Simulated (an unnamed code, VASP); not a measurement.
# Ga3S2 in VASP and in the unnamed code

```
Ga S
1.0
     1.87658    1.08344    8.17807
    -1.87658    1.08344    8.17807
     0.00000   -2.16689    8.17807
Ga S
3 2
Direct
  0.00000 0.00000 0.00000
  0.20668 0.20668 0.20668
  0.79332 0.79332 0.79332
  0.40546 0.40546 0.40546
  0.59454 0.59454 0.59454
```

Change from the starting cell: species swapped into the Bi2Se3 type (R-3m, No. 166).

Alike in both runs: functional PBE; k mesh 5 × 5 × 5; occupations gaussian, width 0.2 eV; no spin polarisation.

The unnamed code relaxed the structure, and its values are those at the end. VASP's run is a single point on that final structure, the one shown.

|  | VASP | unnamed code |
| --- | --- | --- |
| version | VASP 6.6.1 | unnamed code |
| potentials or method | VASP PAW PBE potentials, release 64 (Ga_d, S) | scalar-relativistic, plane waves, PAW |
| plane-wave cutoff (eV) | 520 | 420 |
| valence electrons in the cell | 51 | 51 |

The unnamed code gave:

| Item | Value |
| --- | --- |
| gap on the k mesh at the Fermi level (eV) | none |
| pressure (GPa) | 0.0 |
| rms of the force components (eV/Å) | 0.028 |

What did VASP give for the same quantities?

gap on the k mesh at the Fermi level (eV): none; pressure (GPa): 0.0; rms of the force components (eV/Å): 0.029.

A gap of «none» marks a metal or a gap that the smearing closes.

The k mesh is coarse, so the values compare programs but aren't converged.

How long it took:

|  | VASP | unnamed code |
| --- | --- | --- |
| wall time | not given | 21 s |
| run on | 1 core | 1 thread |
| processor | AMD EPYC 9R45 (Zen 5) | AMD EPYC (Zen 3) |
| launch command | `mpirun -np 1 vasp_std > vasp.out` | `dft run input.yaml --threads 1 --pin off --max-ram 2560MiB --backend cpu --events-out ev --progress --plain --runs-dir out` |

Each time is that of a single run on a shared host, so it is rough. The unnamed code's time covers its whole relaxation, of 4 steps. The unnamed code was a development build.
